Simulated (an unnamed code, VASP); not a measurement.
## NaCl: VASP beside the unnamed code

The input POSCAR:

```
NaCl
1.0
    4.8391021842      0.0000000000      0.0000000000
   -2.4195510921      4.0885711444      0.0000000000
    0.0000000000      0.0000000000      5.5694827910
Na Cl
2 2
Direct
    0.3322277494      0.6644554989     -0.0625000000
    0.6677722506      0.3355445011      0.4375000000
    0.3306778038      0.6613556076      0.4375000000
    0.6693221962      0.3386443924      0.9375000000
```

INCAR.step1

```
SYSTEM = NaCl
PREC = Accurate ; ENCUT = 520
EDIFF = 1E-5 ; ISMEAR = 0
SIGMA = 0.01 ; LREAL = .FALSE.
LASPH = .TRUE. ; NELM = 80
ALGO = Normal ; ISIF = 2
LWAVE = .TRUE. ; LCHARG = .FALSE.
NBANDS = 22 ; GGA = PE
KPAR = 4
```

Contents of INCAR.step2:

```
SYSTEM = NaCl
PREC = Accurate ; ENCUT = 520
EDIFF = 1E-6 ; ISMEAR = 0
SIGMA = 0.01 ; LREAL = .FALSE.
LASPH = .TRUE. ; NELM = 80
ALGO = Normal ; ISIF = 2
LWAVE = .FALSE. ; LCHARG = .FALSE.
GGA = PE ; LHFCALC = .TRUE.
HFSCREEN = 0.2079 ; PRECFOCK = Normal
NBANDS = 22 ; ISTART = 1
KPAR = 4
```

KPOINTS

```
regular mesh
0
G
  6 6 4
  0 0 0
```

Input for the unnamed code:

```yaml
crystal:
  lattice:
    - [4.8391021842, 0.0, 0.0]
    - [-2.4195510921, 4.0885711444, 0.0]
    - [0.0, 0.0, 5.569482791]
  atoms:
    - { symbol: Na, position: [0.3322277494, 0.6644554989, -0.0625] }
    - { symbol: Na, position: [0.6677722506, 0.3355445011, 0.4375] }
    - { symbol: Cl, position: [0.3306778038, 0.6613556076, 0.4375] }
    - { symbol: Cl, position: [0.6693221962, 0.3386443924, 0.9375] }
kpoints:
  mp_grid: { grid: [6, 6, 4] }
  band_path:
    path:
      - [0.0, 0.0, 0.0]
      - [0.5, 0.0, 0.0]
      - [0.3333333333, 0.3333333333, 0.0]
      - [0.0, 0.0, 0.5]
      - [0.5, 0.0, 0.5]
      - [0.3333333333, 0.3333333333, 0.5]
    npoints: 1
hamiltonian:
  xc: hse06
scf:
  occupations: { method: fixed }
  n_extra_bands: 5
output:
  forces: true
  stress: true
  eigenvalues: true
```

Change from the starting cell: uniaxial_x strain +2.5%.

Alike in both runs: task single point; functional HSE06; k mesh 6 × 6 × 4; no spin polarisation.

|  | VASP | unnamed code |
| --- | --- | --- |
| version | VASP 6.6.1 | unnamed code |
| potentials or method | VASP PAW PBE potentials, release 64 (Na_pv, Cl) | plane waves, PAW |
| plane-wave cutoff (eV) | 520 | 420 |
| occupations | gaussian, width 0.01 eV | fixed |
| valence electrons in the cell | 28 | 32 |

VASP gave:

```
gap on the k mesh at the Fermi level (eV)                     : 6.08
pressure (GPa)                                                : 0.0
traceless stress, the component that is largest in VASP (GPa) : 0.29
```

Task: What did the unnamed code give for the same quantities?

Result: gap on the k mesh at the Fermi level (eV): 6.09; pressure (GPa): 0.0; traceless stress, the component that is largest in VASP (GPa): 0.30.

VASP's potentials hold 28 valence electrons a cell and the unnamed code's 32, so a difference there can come from the potentials and not from the codes. The unnamed code's warnings: stress exchange threshold loose, stress scf threshold loose.

Run times:

|  | VASP | unnamed code |
| --- | --- | --- |
| wall time | not given | 8.0 min |
| run on | 4 cores (one MPI rank each) | 2 threads |
| processor | Intel Xeon 6975P-C (Granite Rapids) | not recorded |
| launch command | `mpirun -np 4 vasp_std > vasp.out` | `dft run input.yaml --threads 2 --pin off --max-ram 2211MiB --backend cpu --events-out ev --progress --plain --runs-dir out` |

Each time is that of a single run on a shared host, so it is rough. A time includes anything else that the run computed. The unnamed code was a development build.
